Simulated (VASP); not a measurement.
BaTe:

```xyz
2
Lattice="0.0000 3.4100 3.4100 3.4100 0.0000 3.4100 3.4100 3.4100 0.0000" Properties=species:S:1:pos:R:3 pbc="T T T"
Ba    0.0000    0.0000    0.0000
Te    3.4100    3.4100    3.4100
```

Base run:

* Program: VASP 6.6.1
* Functional: PBE
* Potentials or basis: VASP PAW PBE potentials, release 64 (Ba_sv, Te)
* Cutoff: 520 eV
* k mesh: 8 × 8 × 8
* Occupations: fermi-dirac, width 0.05 eV
* Spin: no spin polarisation

Its results: band gap on the k mesh 1.33 eV (least direct gap 1.71 eV); pressure 4.2 GPa.

Question: After a change of settings the same cell gave: band gap on the k mesh 1.57 eV (least direct gap 1.96 eV); pressure 4.6 GPa. Which change was it?
A. k mesh from 8 × 8 × 8 to 3 × 3 × 3
B. k mesh from 8 × 8 × 8 to 14 × 14 × 14; further incar settings from ALGO = Normal; EDIFF = 1e-08; NBANDS = 15 to ALGO = Normal; EDIFF = 1e-07; NBANDS = 15
C. k mesh from 8 × 8 × 8 to 14 × 14 × 14
D. further incar settings from ALGO = Normal; EDIFF = 1e-08; NBANDS = 15 to ALGO = Normal; EDIFF = 1e-06; NBANDS = 15

Answer: A.

Caveats: some runs use coarse meshes; spin-orbit coupling is left out, which moves the levels of the heavy elements; the cell stands under pressure (at least some runs); an odd mesh through Γ misses points on the zone boundary, where band edges can lie (at least some runs).

Timing: 8 timed runs behind this (inputs of 2 atoms) needed 4.2 to 65 s of wall time each (median 12 s), on one MPI rank of AMD EPYC 9R45 (Zen 5). Launch command: `mpirun -np 1 vasp_std > vasp.out`. The hosts were shared with other jobs.
